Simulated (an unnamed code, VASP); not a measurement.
**K3AlO2 in VASP and in the unnamed code**

```
CELL_PARAMETERS angstrom
3.29527 1.90253 3.66591
-3.29527 1.90253 3.66591
0.00000 -3.80505 3.66591
ATOMIC_POSITIONS crystal
K 0.00000 0.00000 0.50000
K 0.50000 0.00000 0.00000
K 0.00000 0.50000 0.00000
Al 0.50000 0.50000 0.50000
O 0.27567 0.27567 0.27567
O 0.72433 0.72433 0.72433
```

Alike in both runs: task relaxation of cell and atoms; functional PBE; k mesh 3 × 3 × 3; occupations gaussian, width 0.1 eV; no spin polarisation.

```csv
,VASP,unnamed code
version,VASP 6.6.1,unnamed code
potentials or method,"VASP PAW PBE potentials, release 64 (K_sv, Al, O_h), cutoff 910 eV","scalar-relativistic, plane waves, PAW"
valence electrons in the cell,42,42
```

VASP gave:

* gap on the k mesh at the Fermi level, each at its own relaxed structure (eV): 0.52
* relaxed volume (Å³/atom): 27.10
* relaxed cell length with the largest relative difference (Å): 5.459

Q: Which values does the unnamed code return?

A: gap on the k mesh at the Fermi level, each at its own relaxed structure (eV): 0.54; relaxed volume (Å³/atom): 29.54; relaxed cell length with the largest relative difference (Å): 5.625.

One of these differences is far larger than is usual between the two programs; its cause wasn't traced.

Noted on VASP's run: the cutoff is short for stress, so the pressure is rough; the volume moved by over 15 %.

Time and hardware:

- unnamed code: 59 s of wall time on 1 thread of an AMD EPYC (Zen 3), started by `dft run input.yaml --threads 1 --pin off --max-ram 2560MiB --backend cpu --events-out ev --progress --plain --runs-dir out`.

Each time is that of a single run on a shared host, so it is rough. The unnamed code's time covers its whole relaxation, of 12 steps. The unnamed code was a development build.
